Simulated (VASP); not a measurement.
A run of VASP 6.6.1 is set up as follows.

File INCAR:

```
PREC = Accurate
ENCUT = 410
EDIFF = 1E-6
ISMEAR = 0
SIGMA = 0.1
LREAL = F
LASPH = T
NELM = 120
ALGO = Normal
ISIF = 2
LWAVE = F
LCHARG = F
LDIPOL = T
IDIPOL = 3
DIPOL = 0.5 0.5 0.374
GGA = PE
IVDW = 12
NBANDS = 26
GGA_COMPAT = F
NELMDL = -8
```

The input KPOINTS:

```
Automatic mesh
0
Gamma
  9 9 1
```

The input POSCAR:

```
SiGe
1.0
    3.9206517267      0.0000000000      0.0000000000
   -1.9603258633      3.3953839947      0.0000000000
    0.0000000000      0.0000000000     18.6760188438
Si Ge
2 2
Direct
    0.3333333333      0.6666666667      0.2724354406
    0.0000000000      1.0000000000      0.5073896596
    0.6666666667      0.3333333333      0.2409507100
    0.3333333333      0.6666666667      0.4759049290
```

Potentials or basis: VASP PAW PBE potentials, release 64 (Si, Ge_d).

Command:

```sh
$ cat potpaw_PBE.64/Si/POTCAR potpaw_PBE.64/Ge_d/POTCAR > POTCAR
$ mpirun -np 1 vasp_std > vasp.out
```

(1) Estimate the band gap on the k mesh.

(2) Predict the dispersion energy per atom.

Answers

(1) 0.02 eV.

(2) -0.225 eV.

Run time: the PBE+D3(BJ) single point behind this (4 atoms in its input) took 54 s (wall time) on one MPI rank of Intel Xeon 6975P-C (Granite Rapids). The host was shared with other jobs, which can slow a run.
